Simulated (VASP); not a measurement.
# NaF (P6_3/mmc) in VASP: further runs

Aim: see how the results for NaF move with the level of theory and the settings. Levels: LDA, PBEsol. Tasks: single point.

Program: VASP 6.6.1. These are calculated values, not measurements. Logs are shortened: lines on timing, memory, paths and dates and some standing lists are left out, and cuts for length are marked.

## Step 1: The cell of the first run

Symmetry: P6_3/mmc, No. 194, hexagonal system. Conventional cell: a = 3.793 Å, b = 3.793 Å, c = 4.460 Å, α = 90.00°, β = 90.00°, γ = 120.00°. Within 2.9 Å of Na (site symmetry -6m2) lie 5 F at 2.19 to 2.23 Å. Within 2.9 Å of F (site symmetry -6m2) lie 5 Na at 2.19 to 2.23 Å.

## Step 2: Single point, LDA

INCAR reads:

```
ALGO = Normal ; EDIFF = 1E-6
ENCUT = 520 ; ISIF = 2
ISMEAR = -1 ; LASPH = True
LCHARG = True ; LELF = True
LREAL = False ; LVHAR = True
LWAVE = False ; NBANDS = 22
NELM = 60 ; PREC = Accurate
SIGMA = 0.02
```

KPOINTS reads:

```
k-points
0
Gamma
  6 6 6
```

POSCAR reads:

```
NaF
1.0
    3.7934317937      0.0000000000      0.0000000000
   -1.8967158968      3.2852083009      0.0000000000
    0.0000000000      0.0000000000      4.4601609076
Na F
2 2
Direct
    0.3333333333      0.6666666667      0.2500000000
    0.6666666667      0.3333333333      0.7500000000
    0.6666666667      0.3333333333      0.2500000000
    0.3333333333      0.6666666667      0.7500000000
```

Potentials or basis: VASP PAW LDA potentials, release 64 (Na_pv, F).

The run is started by

```
$ cat potpaw_LDA.64/Na_pv/POTCAR potpaw_LDA.64/F/POTCAR > POTCAR
$ mpirun -np 1 vasp_std > vasp.out
```

OUTCAR:

```text
EDIFF = 1E-6
   ENCUT = 520
   ISIF = 2
   ISMEAR = -1
   LASPH = True
   LREAL = False
   NELM = 60
   PREC = Accurate

 ion  position               nearest neighbor table
   1  0.333  0.667  0.250-   3 2.19   3 2.19   3 2.19   4 2.23   4 2.23
   2  0.667  0.333  0.750-   4 2.19   4 2.19   4 2.19   3 2.23   3 2.23
   3  0.667  0.333  0.250-   1 2.19   1 2.19   1 2.19   2 2.23   2 2.23
   4  0.333  0.667  0.750-   2 2.19   2 2.19   2 2.19   1 2.23   1 2.23

  LATTYP: Found a hexagonal cell.
 ALAT       =     3.7934317937
 C/A-ratio  =     1.1757588248

  Lattice vectors:

 A1 = (   3.7934317937,   0.0000000000,   0.0000000000)
 A2 = (  -1.8967158968,   3.2852083009,   0.0000000000)
 A3 = (   0.0000000000,   0.0000000000,   4.4601609076)

Analysis of symmetry for initial positions (statically):
=====================================================================
 Subroutine PRICEL returns:
 Original cell was already a primitive cell.

 Routine SETGRP: Setting up the symmetry group for a
 hexagonal supercell.

 Subroutine GETGRP returns: Found 24 space group operations
 (whereof 12 operations were pure point group operations)
 out of a pool of 24 trial point group operations.

The static configuration has the point symmetry D_3d.
 The point group associated with its full space group is D_6h.

Analysis of symmetry for dynamics (positions and initial velocities):
=====================================================================
 Subroutine PRICEL returns:
 Original cell was already a primitive cell.

 Routine SETGRP: Setting up the symmetry group for a
 hexagonal supercell.

 Subroutine GETGRP returns: Found 24 space group operations
 (whereof 12 operations were pure point group operations)
 out of a pool of 24 trial point group operations.

The dynamic configuration has the point symmetry D_3d.
 The point group associated with its full space group is D_6h.

 Subroutine INISYM returns: Found 24 space group operations
 (whereof 12 operations are pure point group operations),
 and found     1 'primitive' translations

----------------------------------------------------------------------------------------

                                     Primitive cell

  volume of cell :      55.5835

  direct lattice vectors                    reciprocal lattice vectors
     3.793431794  0.000000000  0.000000000     0.263613544  0.152197351  0.000000000
    -1.896715897  3.285208301  0.000000000     0.000000000  0.304394701  0.000000000
     0.000000000  0.000000000  4.460160908     0.000000000  0.000000000  0.224207158

  length of vectors
     3.793431794  3.793431794  4.460160908     0.304394701  0.304394701  0.224207158

  position of ions in fractional coordinates (direct lattice)
     0.333333333  0.666666667  0.250000000
     0.666666667  0.333333333  0.750000000
     0.666666667  0.333333333  0.250000000
     0.333333333  0.666666667  0.750000000

  ion indices of the primitive-cell ions
   primitive index   ion index
                 1           1
                 2           2
                 3           3
                 4           4

----------------------------------------------------------------------------------------

 KPOINTS: k-points

Automatic generation of k-mesh.
 Grid dimensions read from file:
 generate k-points for:    6    6    6

 Generating k-lattice:

  Cartesian coordinates                     Fractional coordinates (reciprocal lattice)
     0.043935591  0.025366225  0.000000000     0.166666667  0.000000000  0.000000000
     0.000000000  0.050732450  0.000000000     0.000000000  0.166666667  0.000000000
     0.000000000  0.000000000  0.037367860     0.000000000  0.000000000  0.166666667

  Length of vectors
     0.050732450  0.050732450  0.037367860

  Shift w.r.t. Gamma in fractional coordinates (k-lattice)
     0.000000000  0.000000000  0.000000000

 Subroutine IBZKPT returns following result:
 ===========================================

 Found     28 irreducible k-points:

 Following reciprocal coordinates:
            Coordinates               Weight
  0.000000  0.000000  0.000000      1.000000
  0.166667  0.000000  0.000000      6.000000
  0.333333  0.000000  0.000000      6.000000
  0.500000  0.000000  0.000000      3.000000
  0.166667  0.166667  0.000000      6.000000
  0.333333  0.166667  0.000000     12.000000
[... 16 lines left out ...]
  0.166667  0.000000  0.500000      6.000000
  0.333333  0.000000  0.500000      6.000000
 [... further k-points ...]
   k-points           NKPTS =     28   k-points in BZ     NKDIM =     28   number of bands    NBANDS=     22
   number of dos      NEDOS =    301   number of ions     NIONS =      4
   total plane-waves  NPLWV =  28224
   dimension x,y,z NGX =    28 NGY =   28 NGZ =   36
   dimension x,y,z NGXF=    56 NGYF=   56 NGZF=   72
   ions per type =               2   2
   NGX,Y,Z   is equivalent  to a cutoff of  12.27, 12.27, 13.42 a.u.
   NGXF,Y,Z  is equivalent  to a cutoff of  24.54, 24.54, 26.84 a.u.
 SYSTEM =  unknown system
   PREC   = accura    normal or accurate (medium, high low for compatibility)
   ISTART =      0    job   : 0-new  1-cont  2-samecut
   ICHARG =      2    charge: 1-file 2-atom 10-const
   ISPIN  =      1    spin polarized calculation?
   LNONCOLLINEAR =      F non collinear calculations
   LSORBIT =      F    spin-orbit coupling
   LASPH  =      T    aspherical Exc in radial PAW
   ENCUT  =  520.0 eV  38.22 Ry    6.18 a.u.   7.05  7.05  8.29*2*pi/ulx,y,z
   NELM   =     60;   NELMIN=  2; NELMDL= -5     # of ELM steps
   EDIFF  = 0.1E-05   stopping-criterion for ELM
   LREAL  =      F    real-space projection
   EDIFFG = 0.1E-04   stopping-criterion for IOM
   NSW    =      0    number of steps for IOM
   IBRION =     -1    ionic relax: 0-MD 1-quasi-New 2-CG
   NFREE  =      0    steps in history (QN), initial steepest desc. (CG)
   ISIF   =      2    stress and relaxation
   ISYM   =      2    0-nonsym 1-usesym 2-fastsym
   POTIM  = 0.5000    time-step for ionic-motion
   TEBEG  =    0.0;   TEEND  =   0.0 temperature during run
   PSTRESS=    0.0 pullay stress
   NELECT =      28.0000    total number of electrons
   NUPDOWN=      -1.0000    fix difference up-down
   EMIN   =  10.00;   EMAX   =-10.00  energy-range for DOS
   EFERMI =   0.00;   METHOD = LEGACY
   ISMEAR =    -1;   SIGMA  =   0.02  broadening in eV -4-tet -1-fermi 0-gaus
   EFERMI_NEDOS =   21; number of points for ismear=-14 and -15
   IALGO  =     38    algorithm
   IMIX   =      4    mixing-type and parameters
     AMIX     =   0.40;   BMIX     =  1.00
     AMIX_MAG =   1.60;   BMIX_MAG =  1.00
  volume/ion in A,a.u.               =      13.90        93.77
  Fermi-wavevector in a.u.,A,eV,Ry     =   1.302604  2.461564 23.086040  1.696776
  Thomas-Fermi vector in A             =   2.433661
   LORBIT       =      0    0 simple, 1 ext, 2 COOP (PROOUT), +10 PAW based schemes
   GGA     = CA    functional components
   LHFCALC =     F    Hartree Fock is set to
   AEXX    =    0.0000 exact exchange contribution
   IVDW    =     0    specifies the selected vdW correction
   LEPSILON=     F    determine dielectric tensor
   LRPA    =     F    only Hartree local field effects (RPA)
 non-spin polarized calculation
  energy-cutoff  :      520.00
  volume of cell :       55.58
 maximum number of plane-waves:      1521
   NGX = 15   NGY = 15   NGZ = 17

 number of electron      27.9999994 magnetization

 Free energy of the ion-electron system (eV)
  ---------------------------------------------------
  ext. energy  EPLUGINS =         0.00000000
  ---------------------------------------------------
  free energy    TOTEN  =       -18.38969423 eV

  energy without entropy =      -18.38969423  energy(sigma->0) =      -18.38969423

 E-fermi :  -2.4905     XC(G=0):  -9.1819

 val. band max:       -2.9870805857   @ k =   0.0000   0.0000   0.0000
 cond. band min:       2.5633216630   @ k =   0.0000   0.0000   0.0000
 fundamental gap:      5.5504022487
 Fermi energy:        -2.4904820070

 k-point     1 :       0.0000    0.0000    0.0000
  band No.  band energies     occupation
      1     -21.7919      2.00000
      2     -21.7909      2.00000
      3     -21.7212      2.00000
      4     -21.7212      2.00000
      5     -21.6553      2.00000
      6     -21.6553      2.00000
[... 14 lines left out ...]
     21      15.4423      0.00000
     22      15.6479      0.00000

 k-point     2 :       0.1667    0.0000    0.0000
  band No.  band energies     occupation
      1     -22.0623      2.00000
      2     -21.9736      2.00000
      3     -21.7799      2.00000
      4     -21.7281      2.00000
      5     -21.6545      2.00000
      6     -21.6195      2.00000
[... 14 lines left out ...]
     21      14.4775      0.00000
     22      14.6479      0.00000

 k-point     3 :       0.3333    0.0000    0.0000
  band No.  band energies     occupation
      1     -22.2799      2.00000
      2     -22.2260      2.00000
      3     -21.7497      2.00000
      4     -21.7410      2.00000
      5     -21.6539      2.00000
      6     -21.6450      2.00000
[... 14 lines left out ...]
     21      13.2495      0.00000
     22      13.6278      0.00000

 k-point     4 :       0.5000    0.0000    0.0000
  band No.  band energies     occupation
      1     -22.3443      2.00000
      2     -22.3319      2.00000
      3     -21.7470      2.00000
      4     -21.7262      2.00000
      5     -21.6661      2.00000
      6     -21.6540      2.00000
[... 14 lines left out ...]
     21      12.8671      0.00000
     22      13.2698      0.00000

 k-point     5 :       0.1667    0.1667    0.0000
  band No.  band energies     occupation
      1     -22.2364      2.00000
      2     -22.1700      2.00000
      3     -21.7585      2.00000
      4     -21.7414      2.00000
      5     -21.6560      2.00000
      6     -21.6374      2.00000
[... 417 lines left out ...]
 k-point    22 :       0.0000    0.0000    0.5000
  band No.  band energies     occupation
      1     -22.2724      2.00000
      2     -22.2724      2.00000
      3     -21.6877      2.00000
      4     -21.6877      2.00000
      5     -21.6877      2.00000
      6     -21.6877      2.00000
[... 14 lines left out ...]
     21      15.9839      0.00000
     22      15.9839      0.00000

 k-point    23 :       0.1667    0.0000    0.5000
  band No.  band energies     occupation
      1     -22.3666      2.00000
      2     -22.3666      2.00000
      3     -21.6908      2.00000
      4     -21.6908      2.00000
      5     -21.6626      2.00000
      6     -21.6626      2.00000
[... 14 lines left out ...]
     21      15.4526      0.00000
     22      15.4526      0.00000

 k-point    24 :       0.3333    0.0000    0.5000
  band No.  band energies     occupation
      1     -22.5154      2.00000
      2     -22.5154      2.00000
      3     -21.6969      2.00000
      4     -21.6969      2.00000
      5     -21.6355      2.00000
      6     -21.6355      2.00000
[... 14 lines left out ...]
     21      14.7917      0.00000
     22      14.7917      0.00000

 [... further k-points ...]
[... 5 lines left out ...]
  --------------------------------------------------------------------------------------
  -------------------------------------------------------------------------------------
  Total       -0.0070109     -0.0070109      0.0072057     -0.0000000     -0.0000000      0.0000000
  in kB       -0.2020883     -0.2020883      0.2077024     -0.0000000     -0.0000000      0.0000000
  external PRESSURE =      -0.0654914 kB  Pullay stress =       0.0000000 kB

 VOLUME and BASIS-vectors are now :
 -----------------------------------------------------------------------------
  energy-cutoff  :      520.00
  volume of cell :       55.58
      direct lattice vectors                 reciprocal lattice vectors
     3.793431794  0.000000000  0.000000000     0.263613544  0.152197351  0.000000000
    -1.896715897  3.285208301  0.000000000     0.000000000  0.304394701  0.000000000
     0.000000000  0.000000000  4.460160908     0.000000000  0.000000000  0.224207158

 POSITION                                       TOTAL-FORCE (eV/Angst)
 -----------------------------------------------------------------------------------
     -0.00000      2.19014      1.11504        -0.000000      0.000000      0.000000
      1.89672      1.09507      3.34512        -0.000000      0.000000      0.000000
      1.89672      1.09507      1.11504         0.000000     -0.000000     -0.000000
     -0.00000      2.19014      3.34512        -0.000000      0.000000     -0.000000
 -----------------------------------------------------------------------------------
    total drift:                               -0.000000      0.000000     -0.000000

  FREE ENERGIE OF THE ION-ELECTRON SYSTEM (eV)
  ---------------------------------------------------
  free  energy   TOTEN  =       -18.3896942284 eV

  energy  without entropy=      -18.3896942284  energy(sigma->0) =      -18.38969423
```

It took 18 s on 1 thread of Intel Xeon Platinum 8488C (Sapphire Rapids), shared host; peak memory 0.16 GiB.

Results:

* Free energy: -18.3897 eV
* Pressure: 0.0 GPa
* Band gap on the k mesh: 5.55 eV

## Step 3: Single point, PBEsol

This run uses another cell than the first one, of 15.04 Å³/atom.

INCAR reads:

```
SYSTEM = NaF
PREC = Accurate ; ENCUT = 520
EDIFF = 1E-6 ; ISMEAR = -1
SIGMA = 0.02 ; LREAL = .FALSE.
LASPH = .TRUE. ; NELM = 80
ALGO = Normal ; ISIF = 2
LWAVE = .FALSE. ; LCHARG = .FALSE.
GGA = PS ; NBANDS = 22
```

KPOINTS reads:

```
regular mesh
0
G
  6 6 6
  0 0 0
```

POSCAR reads:

```
NaF
1.0
    3.8929603667      0.0000000000      0.0000000000
   -1.9464801833      3.3714025735      0.0000000000
    0.0000000000      0.0000000000      4.5844232122
Na F
2 2
Direct
    0.3333333333      0.6666666667      0.2500000000
    0.6666666667      0.3333333333      0.7500000000
    0.6666666667      0.3333333333      0.2500000000
    0.3333333333      0.6666666667      0.7500000000
```

Potentials or basis: VASP PAW PBE potentials, release 64 (Na_pv, F).

The run is started by

```
$ cat potpaw_PBE.64/Na_pv/POTCAR potpaw_PBE.64/F/POTCAR > POTCAR
$ mpirun -np 1 vasp_std > vasp.out
```

Wall time 24 s (1 thread of Intel Xeon Platinum 8488C (Sapphire Rapids), shared host); peak memory 0.18 GiB.

The run converged. Its results:

- Free energy: -17.3502 eV
- Pressure: 0.0 GPa
- Band gap on the k mesh: 5.55 eV

Levels at points of the mesh, in eV from the valence-band top:
| k point | band 10 | band 11 | band 12 | band 13 | band 14 | band 15 | band 16 | band 17 | band 18 | band 19 |
| --- | --- | --- | --- | --- | --- | --- | --- | --- | --- | --- |
| (0.00, 0.00, 0.00) | -0.59 | -0.59 | -0.29 | -0.29 | 0.00 | 5.55 | 12.71 | 12.72 | 15.35 | 15.35 |
| (0.50, 0.00, 0.00) | -0.74 | -0.70 | -0.61 | -0.36 | -0.17 | 8.69 | 10.20 | 12.69 | 14.89 | 15.17 |
| (0.00, 0.00, 0.50) | -0.82 | -0.45 | -0.45 | -0.45 | -0.45 | 7.83 | 7.83 | 16.25 | 16.25 | 16.25 |
| (0.50, 0.00, 0.50) | -1.28 | -0.47 | -0.47 | -0.26 | -0.26 | 9.73 | 9.73 | 12.23 | 12.23 | 15.63 |

Caveat: the PAW data sets were made with another functional, which shifts forces and pressure a little. A k mesh can miss the band edges.
